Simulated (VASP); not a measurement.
# TiO2: single point with LDA

TiO2:

```
Ti O
1.0
     2.70603   -2.70666    0.00000
     2.70603    2.70666    0.00000
    -2.63353    0.00000    4.79664
Ti O
2 4
Direct
  0.13411 0.86589 0.25000
  0.86589 0.13411 0.75000
  0.33122 0.08876 0.66715
  0.66878 0.91124 0.33285
  0.91124 0.66878 0.83285
  0.08876 0.33122 0.16715
```

| Item | Value |
| --- | --- |
| Program | VASP 6.6.1 |
| Task | single point |
| Functional | LDA |
| Potentials or basis | VASP PAW LDA potentials, release 64 (Ti_sv, O) |
| Cutoff | 600 eV |
| k mesh | 8 × 8 × 6 |
| Occupations | gaussian, width 0.02 eV |
| Spin | no spin polarisation |

- Pressure: -12.2 GPa
- Largest force: 0.315 eV/Å
- Band gap on the k mesh: 1.95 eV (least direct gap 2.30 eV)

Forces on the atoms (eV/Å):
```
Ti   0.000  0.066  0.000
Ti   0.000 -0.066  0.000
O    0.012 -0.045 -0.311
O   -0.012  0.045  0.311
O   -0.012 -0.045  0.311
O    0.012  0.045 -0.311
```

Stress tensor (GPa, compression positive):
```
-12.23   0.00  -0.42
  0.00 -12.26   0.00
 -0.42   0.00 -11.97
```

Levels at points of the mesh, in eV from the valence-band top:
| k point | band 21 | band 22 | band 23 | band 24 | band 25 | band 26 | band 27 | band 28 |
| --- | --- | --- | --- | --- | --- | --- | --- | --- |
| (0.00, 0.00, 0.00) | -0.78 | -0.72 | -0.45 | -0.44 | 1.95 | 2.69 | 3.73 | 3.74 |
| (0.50, 0.00, 0.00) | -1.89 | -0.92 | -0.88 | -0.62 | 3.11 | 3.27 | 3.31 | 3.55 |
| (0.50, 0.50, 0.00) | -2.20 | -1.89 | -0.01 | 0.00 | 3.14 | 3.18 | 3.46 | 3.80 |
| (0.00, 0.00, 0.50) | -1.25 | -1.25 | -0.13 | -0.13 | 2.31 | 2.31 | 3.56 | 3.56 |
| (0.50, 0.00, 0.50) | -1.88 | -0.91 | -0.87 | -0.62 | 2.97 | 3.38 | 3.40 | 3.44 |
| (0.50, 0.50, 0.50) | -2.05 | -2.05 | -0.02 | -0.02 | 3.16 | 3.16 | 3.64 | 3.64 |

It took 2.3 min on 1 thread of Intel(R) Xeon(R) 6975P-C (Granite Rapids), on a shared host, peak memory 0.37 GiB.

Caveat: the cell stands under tension. A k mesh can miss the band edges.
